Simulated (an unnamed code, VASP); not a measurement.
SnGe5: VASP beside the unnamed code

```xyz
6
Lattice="0.0000 3.8814 3.8814 3.8814 0.0000 3.8814 3.8814 3.8814 0.0000" Properties=species:S:1:pos:R:3 pbc="T T T"
Sn    0.0000    0.0000    0.0000
Ge    5.8221    5.8221    5.8221
Ge    4.8442    4.8442    2.9186
Ge    4.8442    2.9186    4.8442
Ge    2.9186    2.9186    2.9186
Ge    2.9186    4.8442    4.8442
```

Change from the starting cell: species swapped into the ErCu5 type (F-43m, No. 216).

Alike in both runs: task single point; functional PBE; k mesh 4 × 4 × 4; occupations gaussian, width 0.1 eV; no spin polarisation.

|  | VASP | unnamed code |
| --- | --- | --- |
| version | VASP 6.6.1 | unnamed code |
| potentials or method | VASP PAW PBE potentials, release 64 (Sn_d, Ge_d) | scalar-relativistic, plane waves, PAW |
| plane-wave cutoff (eV) | 520 | 420 |
| valence electrons in the cell | 84 | 84 |

The unnamed code gave:

| Item | Value |
| --- | --- |
| gap on the k mesh at the Fermi level (eV) | none |
| pressure (GPa) | 6.3 |
| rms of the force components (eV/Å) | 0.057 |

Problem. What did VASP give for the same quantities?

Solution. gap on the k mesh at the Fermi level (eV): none; pressure (GPa): 6.3; rms of the force components (eV/Å): 0.058.

Atom by atom the forces differ by 0.001 eV/Å (rms over components). A gap of «none» marks a metal or a gap that the smearing closes.

How long it took:

|  | VASP | unnamed code |
| --- | --- | --- |
| wall time | not given | 4 s |
| run on | 1 core | 1 thread |
| processor | AMD EPYC 9R45 (Zen 5) | Intel Xeon Platinum 8259CL (Skylake/Cascade Lake) |
| launch command | `mpirun -np 1 vasp_std > vasp.out` | `dft run input.yaml --threads 1 --pin off --max-ram 2560MiB --backend cpu --events-out ev --progress --plain --runs-dir out` |

Each time is that of a single run on a host shared with other jobs, which can slow it. A time includes anything else that the run computed. The unnamed code was a development build.
